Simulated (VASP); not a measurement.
VSe2: single point with PBE+D3(BJ)

System: VSe2, a slab with vacuum.

```
Se V
1.0
     3.35500    0.00000    0.00000
    -1.67750    2.90552    0.00000
     0.00000    0.00000   42.20200
Se V
4 2
Cartesian
  1.6775 0.9685 14.6835
  0.0000 1.9370 17.7982
  1.6775 0.9685 20.6038
  0.0000 1.9370 23.7185
  0.0000 0.0000 16.2526
  0.0000 0.0000 22.1494
```

```
Program             : VASP 6.6.1
Task                : single point
Functional          : PBE
Dispersion          : D3(BJ)
Potentials or basis : VASP PAW PBE potentials, release 64 (Se, V_sv)
Cutoff              : 400 eV
k mesh              : 12 × 12 × 1
Occupations         : gaussian, width 0.05 eV
Spin                : collinear spin, ferromagnetic start
Starting moments    : [0.0, 0.0, 0.0, 0.0, 1.0, 1.0] μB
```

| Quantity | Value |
| --- | --- |
| Largest force | 0.027 eV/Å |
| Net moment | 1.21 μB per cell |
| Site moments | Se -0.05, -0.04 (each value once); V +0.65 μB |
| Valence electrons inside the program's atomic spheres | Se 3.85, 3.86 (each value once); V 11.48 |
| Dispersion energy per atom | -0.384 eV |

Forces on the atoms (eV/Å):
```
Se   0.000  0.000 -0.027
Se   0.000  0.000  0.027
Se   0.000  0.000 -0.027
Se   0.000  0.000  0.027
V    0.000  0.000  0.000
V    0.000  0.000  0.000
```

Levels at points of the mesh, in eV from the Fermi level:
Spin up:
| k point | band 22 | band 23 | band 24 | band 25 | band 26 | band 27 | band 28 | band 29 | band 30 | band 31 |
| --- | --- | --- | --- | --- | --- | --- | --- | --- | --- | --- |
| (0.00, 0.00, 0.00) | -0.47 | -0.46 | -0.46 | -0.34 | 0.30 | 0.68 | 0.68 | 0.82 | 0.82 | 3.10 |
| (0.50, 0.00, 0.00) | -1.94 | -1.21 | -1.07 | -0.96 | -0.85 | 0.40 | 0.40 | 0.87 | 0.88 | 2.69 |
Spin down:
```tsv
k point	band 21	band 22	band 23	band 24	band 25	band 26	band 27	band 28
(0.00, 0.00, 0.00)	0.20	0.20	0.20	0.20	0.27	0.62	0.62	0.76
(0.50, 0.00, 0.00)	-2.47	-1.90	-1.23	-0.99	-0.52	-0.33	1.08	1.08
```

It took 24 min on 1 thread of Intel Xeon 8259CL, with other jobs on the host, peak memory 0.69 GiB.

With open d or f shells a metallic result of PBE can be an artefact of self-interaction; +U or a hybrid may open a gap.
